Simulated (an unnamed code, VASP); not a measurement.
# Two plane-wave programs on GaBiTe2Se

```
CELL_PARAMETERS angstrom
4.10950 0.00000 0.00000
0.00000 4.10950 0.00000
0.00000 0.00000 9.54708
ATOMIC_POSITIONS crystal
Ga 0.00000 0.00000 0.50000
Bi 0.00000 0.00000 0.00000
Te 0.50000 0.50000 0.35398
Te 0.50000 0.50000 0.64602
Se 0.50000 0.50000 0.00000
```

Alike in both runs: functional PBE; k mesh 10 × 10 × 6; occupations gaussian, width 0.1 eV; no spin polarisation.

The unnamed code relaxed the structure, and its values are those at the end. VASP's run is a single point on that final structure, the one shown.

|  | VASP | unnamed code |
| --- | --- | --- |
| version | VASP 6.6.1 | unnamed code |
| potentials or method | VASP PAW PBE potentials, release 64 (Ga_d, Bi_d, Te, Se) | scalar-relativistic, plane waves, PAW |
| plane-wave cutoff (eV) | 520 | 420 |
| valence electrons in the cell | 46 | 76 |

|  | VASP | unnamed code | unnamed code less VASP |
| --- | --- | --- | --- |
| gap on the k mesh at the Fermi level (eV) | none | none | - |
| pressure (GPa) | 0.0 | 0.0 | -0.01 |
| rms of the force components (eV/Å) | 0.006 | 0.000 | -0.0055 |

A gap of «none» marks a metal or a gap that the smearing closes. The functional is the same, so the differences come from potentials, cutoffs and numerics. VASP's potentials hold 46 valence electrons a cell and the unnamed code's 76, so a difference there can come from the potentials and not from the codes.

Spin-orbit coupling is off throughout.

How long it took:

- unnamed code: 14 min of wall time on 1 thread of an Intel Xeon at 2.5 GHz (Skylake/Cascade Lake), started by `dft run input.yaml --threads 1 --pin off --max-ram 2560MiB --backend cpu --events-out ev --progress --plain --runs-dir out`.

Each time is that of a single run on a host shared with other jobs, which can slow it. The unnamed code's time covers its whole relaxation, of 10 steps. The unnamed code was a development build.
